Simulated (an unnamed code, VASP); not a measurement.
## Two plane-wave programs on Cu

```
Cu
1.0
    14.00000    0.00000    0.00000
     0.00000   14.40000    0.00000
     0.00000    0.00000   14.80000
Cu
1
Direct
  0.50000 0.50000 0.50000
```

Alike in both runs: task single point; functional PBE0; k mesh 1 × 1 × 1; occupations fermi-dirac, width 0.01 eV; collinear spin.

|  | VASP | unnamed code |
| --- | --- | --- |
| version | VASP 6.6.1 | unnamed code |
| potentials or method | VASP PAW PBE potentials, release 64 (Cu) | plane waves (420 eV) with PAW, scalar-relativistic |
| plane-wave cutoff (eV) | 520 | 420 |
| valence electrons in the cell | 11 | 19 |

The unnamed code gave:

- gap on the k mesh at the Fermi level (eV): 2.74
- net moment per atom (μB): 1.00
- size of the moment on the site where the two differ most (μB): 1.00

Which values does VASP return?

gap on the k mesh at the Fermi level (eV): 2.75; net moment per atom (μB): 1.00; size of the moment on the site where the two differ most (μB): 0.31.

Site moments also hang on the region over which each program counts them. VASP's potentials hold 11 valence electrons a cell and the unnamed code's 19, so a difference there can come from the potentials and not from the codes. The unnamed code's warnings: stability check not made.

Cost of the runs:

|  | VASP | unnamed code |
| --- | --- | --- |
| wall time | not given | 21 s |
| run on | 1 core | 4 threads |
| processor | virtual AMD Turin | Arm Neoverse V1 |
| launch command | `mpirun -np 1 vasp_gam > vasp.out` | `dft run input.yaml --threads 4 --pin off --max-ram 10240MiB --backend cpu --events-out ev --progress --plain --runs-dir out` |

Each time is that of a single run on a host shared with other jobs, which can slow it. A run may also have computed things that aren't shown. The unnamed code was a development build.
